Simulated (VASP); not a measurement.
# PbF2 in VASP: notebook, part 3 of 4

VASP 6.6.1. Earlier steps stand in the parts before.

## 4. Single point, PBE (uniaxial y strain +0.4%)

INCAR reads:

```
SYSTEM = PbF2
ALGO = Normal
EDIFF = 1E-6
ENCUT = 600
GGA = PE
GGA_COMPAT = .False.
ISIF = 2
ISMEAR = -1
LASPH = .True.
LCHARG = .True.
LELF = .True.
LREAL = .False.
LVHAR = .True.
LWAVE = .False.
NBANDS = 21
NELM = 120
PREC = Accurate
SIGMA = 0.02
```

KPOINTS reads:

```
k-points
0
Gamma
  8 8 8
  0 0 0
```

POSCAR reads:

```
PbF2
1.0
    0.0000000000      2.9570023551      2.9458082836
    2.9458082836      0.0000000000      2.9458082836
    2.9458082836      2.9570023551      0.0000000000
Pb F
1 2
Direct
    0.0000000000      0.0000000000      0.0000000000
    0.2500000000      0.2500000000      0.2500000000
    0.7500000000      0.7500000000      0.7500000000
```

Potentials or basis: VASP PAW PBE potentials, release 64 (Pb_d, F).

The run is started by

```sh
cat potpaw_PBE.64/Pb_d/POTCAR potpaw_PBE.64/F/POTCAR > POTCAR
mpirun -np 1 vasp_std > vasp.out
```

OUTCAR:

```text
SYSTEM = PbF2
   EDIFF = 1E-6
   ENCUT = 600
   GGA = PE
   ISIF = 2
   ISMEAR = -1
   LASPH = .True.
   LREAL = .False.
   NELM = 120
   PREC = Accurate

 ion  position               nearest neighbor table
   1  0.000  0.000  0.000-   3 2.55   3 2.55   3 2.55   2 2.55   3 2.55   2 2.55   2 2.55   2 2.55

   2  0.250  0.250  0.250-   1 2.55   1 2.55   1 2.55   1 2.55
   3  0.750  0.750  0.750-   1 2.55   1 2.55   1 2.55   1 2.55

  LATTYP: Found a body centered tetragonal cell.
 ALAT       =     4.1660020268
 C/A-ratio  =     1.4195875739

  Lattice vectors:

 A1 = (   0.0000000000,  -2.9570023551,   2.9458082836)
 A2 = (   0.0000000000,  -2.9570023551,  -2.9458082836)
 A3 = (   2.9458082836,   2.9570023551,   0.0000000000)

Analysis of symmetry for initial positions (statically):
=====================================================================
 Subroutine PRICEL returns:
 Original cell was already a primitive cell.

 Routine SETGRP: Setting up the symmetry group for a
 body centered tetragonal supercell.

 Subroutine GETGRP returns: Found 16 space group operations
 (whereof 16 operations were pure point group operations)
 out of a pool of 16 trial point group operations.

The static configuration has the point symmetry D_4h.

Analysis of symmetry for dynamics (positions and initial velocities):
=====================================================================
 Subroutine PRICEL returns:
 Original cell was already a primitive cell.

 Routine SETGRP: Setting up the symmetry group for a
 body centered tetragonal supercell.

 Subroutine GETGRP returns: Found 16 space group operations
 (whereof 16 operations were pure point group operations)
 out of a pool of 16 trial point group operations.

The dynamic configuration has the point symmetry D_4h.

 Subroutine INISYM returns: Found 16 space group operations
 (whereof 16 operations are pure point group operations),
 and found     1 'primitive' translations

----------------------------------------------------------------------------------------

                                     Primitive cell

  volume of cell :      51.3205

  direct lattice vectors                    reciprocal lattice vectors
     0.000000000  2.957002355  2.945808284    -0.169732702  0.169090160  0.169732702
     2.945808284  0.000000000  2.945808284     0.169732702 -0.169090160  0.169732702
     2.945808284  2.957002355  0.000000000     0.169732702  0.169090160 -0.169732702

  length of vectors
     4.173924936  4.166002027  4.173924936     0.293615160  0.293615160  0.293615160

  position of ions in fractional coordinates (direct lattice)
     0.000000000  0.000000000  0.000000000
     0.250000000  0.250000000  0.250000000
     0.750000000  0.750000000  0.750000000

  ion indices of the primitive-cell ions
   primitive index   ion index
                 1           1
                 2           2
                 3           3

----------------------------------------------------------------------------------------

 KPOINTS: k-points

Automatic generation of k-mesh.
 Grid dimensions read from file:
 generate k-points for:    8    8    8

 Generating k-lattice:

  Cartesian coordinates                     Fractional coordinates (reciprocal lattice)
    -0.021216588  0.021136270  0.021216588     0.125000000  0.000000000  0.000000000
     0.021216588 -0.021136270  0.021216588     0.000000000  0.125000000  0.000000000
     0.021216588  0.021136270 -0.021216588     0.000000000  0.000000000  0.125000000

  Length of vectors
     0.036701895  0.036701895  0.036701895

  Shift w.r.t. Gamma in fractional coordinates (k-lattice)
     0.000000000  0.000000000  0.000000000

 Subroutine IBZKPT returns following result:
 ===========================================

 Found     59 irreducible k-points:

 Following reciprocal coordinates:
            Coordinates               Weight
  0.000000  0.000000  0.000000      1.000000
  0.125000  0.000000  0.000000      8.000000
  0.250000  0.000000  0.000000      8.000000
  0.375000  0.000000  0.000000      8.000000
  0.500000  0.000000  0.000000      4.000000
  0.125000  0.125000  0.000000      4.000000
[... 16 lines left out ...]
  0.250000  0.000000  0.125000      8.000000
  0.375000  0.000000  0.125000      8.000000
 [... further k-points ...]
   k-points           NKPTS =     59   k-points in BZ     NKDIM =     59   number of bands    NBANDS=     21
   number of dos      NEDOS =    301   number of ions     NIONS =      3
   total plane-waves  NPLWV =  46656
   dimension x,y,z NGX =    36 NGY =   36 NGZ =   36
   dimension x,y,z NGXF=    72 NGYF=   72 NGZF=   72
   ions per type =               1   2
   NGX,Y,Z   is equivalent  to a cutoff of  14.34, 14.37, 14.34 a.u.
   NGXF,Y,Z  is equivalent  to a cutoff of  28.68, 28.73, 28.68 a.u.
 SYSTEM =  PbF2
   PREC   = accura    normal or accurate (medium, high low for compatibility)
   ISTART =      0    job   : 0-new  1-cont  2-samecut
   ICHARG =      2    charge: 1-file 2-atom 10-const
   ISPIN  =      1    spin polarized calculation?
   LNONCOLLINEAR =      F non collinear calculations
   LSORBIT =      F    spin-orbit coupling
   LASPH  =      T    aspherical Exc in radial PAW
   ENCUT  =  600.0 eV  44.10 Ry    6.64 a.u.   8.34  8.32  8.34*2*pi/ulx,y,z
   NELM   =    120;   NELMIN=  2; NELMDL= -5     # of ELM steps
   EDIFF  = 0.1E-05   stopping-criterion for ELM
   LREAL  =      F    real-space projection
   EDIFFG = 0.1E-04   stopping-criterion for IOM
   NSW    =      0    number of steps for IOM
   IBRION =     -1    ionic relax: 0-MD 1-quasi-New 2-CG
   NFREE  =      0    steps in history (QN), initial steepest desc. (CG)
   ISIF   =      2    stress and relaxation
   ISYM   =      2    0-nonsym 1-usesym 2-fastsym
   POTIM  = 0.5000    time-step for ionic-motion
   TEBEG  =    0.0;   TEEND  =   0.0 temperature during run
   PSTRESS=    0.0 pullay stress
   NELECT =      28.0000    total number of electrons
   NUPDOWN=      -1.0000    fix difference up-down
   EMIN   =  10.00;   EMAX   =-10.00  energy-range for DOS
   EFERMI =   0.00;   METHOD = LEGACY
   ISMEAR =    -1;   SIGMA  =   0.02  broadening in eV -4-tet -1-fermi 0-gaus
   EFERMI_NEDOS =   21; number of points for ismear=-14 and -15
   IALGO  =     38    algorithm
   IMIX   =      4    mixing-type and parameters
     AMIX     =   0.40;   BMIX     =  1.00
     AMIX_MAG =   1.60;   BMIX_MAG =  1.00
  volume/ion in A,a.u.               =      17.11       115.44
  Fermi-wavevector in a.u.,A,eV,Ry     =   1.337716  2.527917 24.347414  1.789484
  Thomas-Fermi vector in A             =   2.466243
   LORBIT       =      0    0 simple, 1 ext, 2 COOP (PROOUT), +10 PAW based schemes
   GGA     = PE    functional components
   LHFCALC =     F    Hartree Fock is set to
   AEXX    =    0.0000 exact exchange contribution
   IVDW    =     0    specifies the selected vdW correction
   LEPSILON=     F    determine dielectric tensor
   LRPA    =     F    only Hartree local field effects (RPA)
 non-spin polarized calculation
  energy-cutoff  :      600.00
  volume of cell :       51.32
 maximum number of plane-waves:      1735
 NGX is ok and might be reduce to    36

 number of electron      28.0000010 magnetization

 Free energy of the ion-electron system (eV)
  ---------------------------------------------------
  ext. energy  EPLUGINS =         0.00000000
  ---------------------------------------------------
  free energy    TOTEN  =       -14.32196263 eV

  energy without entropy =      -14.32196263  energy(sigma->0) =      -14.32196263

 E-fermi :   2.5258     XC(G=0):  -9.4779

 val. band max:        2.0712979469   @ k =   0.5000  -0.2500   0.2500
 cond. band min:       6.4772791078   @ k =   0.5000   0.5000   0.0000
 fundamental gap:      4.4059811610
 Fermi energy:         2.5258030355

 k-point     1 :       0.0000    0.0000    0.0000
  band No.  band energies     occupation
      1     -19.1502      2.00000
      2     -18.5051      2.00000
      3     -12.3904      2.00000
      4     -12.3877      2.00000
      5     -12.3877      2.00000
      6     -12.3261      2.00000
[... 550 lines left out ...]
      5     -12.3149      2.00000
      6     -12.3037      2.00000
[... 13 lines left out ...]
     20      16.9498      0.00000
     21      17.7978      0.00000

 [... further k-points ...]

------------------------ aborting loop because EDIFF is reached ----------------------------------------

  FORCE on cell =-STRESS in cart. coord.  units (eV):
  Direction    XX          YY          ZZ          XY          YZ          ZX
  --------------------------------------------------------------------------------------
  -------------------------------------------------------------------------------------
  Total        1.1773481      1.1141655      1.1773481      0.0000000      0.0000000      0.0000000
  in kB       36.7557137     34.7832116     36.7557137      0.0000000      0.0000000      0.0000000
  external PRESSURE =      36.0982130 kB  Pullay stress =       0.0000000 kB

 VOLUME and BASIS-vectors are now :
 -----------------------------------------------------------------------------
  energy-cutoff  :      600.00
  volume of cell :       51.32
      direct lattice vectors                 reciprocal lattice vectors
     0.000000000  2.957002355  2.945808284    -0.169732702  0.169090160  0.169732702
     2.945808284  0.000000000  2.945808284     0.169732702 -0.169090160  0.169732702
     2.945808284  2.957002355  0.000000000     0.169732702  0.169090160 -0.169732702

 POSITION                                       TOTAL-FORCE (eV/Angst)
 -----------------------------------------------------------------------------------
      0.00000      0.00000      0.00000         0.000000      0.000000      0.000000
      1.47290      1.47850      1.47290        -0.000000     -0.000000     -0.000000
      4.41871      4.43550      4.41871         0.000000      0.000000      0.000000
 -----------------------------------------------------------------------------------
    total drift:                                0.000000      0.000000      0.000000

  FREE ENERGIE OF THE ION-ELECTRON SYSTEM (eV)
  ---------------------------------------------------
  free  energy   TOTEN  =       -14.3219626301 eV

  energy  without entropy=      -14.3219626301  energy(sigma->0) =      -14.32196263
```

OSZICAR:

```text
N       E                     dE             d eps       ncg     rms          rms(c)
DAV:   1     0.319460357979E+03    0.31946E+03   -0.15935E+04  2483   0.170E+03
DAV:   2     0.135852570400E+02   -0.30588E+03   -0.28636E+03  2703   0.457E+02
DAV:   3    -0.153645167746E+02   -0.28950E+02   -0.28598E+02  2893   0.147E+02
DAV:   4    -0.161978517602E+02   -0.83333E+00   -0.83273E+00  2870   0.258E+01
DAV:   5    -0.162259333510E+02   -0.28082E-01   -0.28080E-01  3204   0.497E+00    0.797E+00
DAV:   6    -0.143251134150E+02    0.19008E+01   -0.85583E+00  3342   0.233E+01    0.262E+00
DAV:   7    -0.143260826893E+02   -0.96927E-03   -0.45098E-01  2626   0.411E+00    0.156E+00
DAV:   8    -0.143244946036E+02    0.15881E-02   -0.10304E-01  2608   0.357E+00    0.561E-01
DAV:   9    -0.143208151978E+02    0.36794E-02   -0.20351E-02  3331   0.110E+00    0.103E-01
DAV:  10    -0.143219594444E+02   -0.11442E-02   -0.15315E-03  2543   0.315E-01    0.322E-02
DAV:  11    -0.143219538776E+02    0.55668E-05   -0.12086E-04  2925   0.922E-02    0.905E-03
DAV:  12    -0.143219634557E+02   -0.95781E-05   -0.19235E-05  2653   0.301E-02    0.710E-03
DAV:  13    -0.143219626301E+02    0.82552E-06   -0.49780E-06  2731   0.194E-02
   1 F= -.14321963E+02 E0= -.14321963E+02  d E =-.563375E-11
```

stdout:

```text
POSCAR found type information on POSCAR PbF
 POSCAR found :  2 types and       3 ions
 scaLAPACK will be used
 LDA part: xc-table for (Slater+PW92), standard interpolation
 POSCAR, INCAR and KPOINTS ok, starting setup
 FFT: planning ... GRIDC
 FFT: planning ... GRID_SOFT
 FFT: planning ... GRID
 WAVECAR not read
 entering main loop
```

It took 80 s on 1 thread of Oxide Virtual Turin-like, shared host; peak memory 0.21 GiB.

What came out:

- Free energy: -14.3220 eV
- Pressure: 3.6 GPa
- Band gap on the k mesh: 4.41 eV (least direct gap 4.56 eV)

Stress tensor (GPa, compression positive):
```
3.68 0.00 0.00
0.00 3.48 0.00
0.00 0.00 3.68
```

Caveat: the cell differs from its parent crystal (uniaxial y strain +0.4%); the cell stands under pressure; spin-orbit coupling is left out, which moves the levels of the heavy elements. A k mesh can miss the band edges.

(Continued in part 4 of 4.)
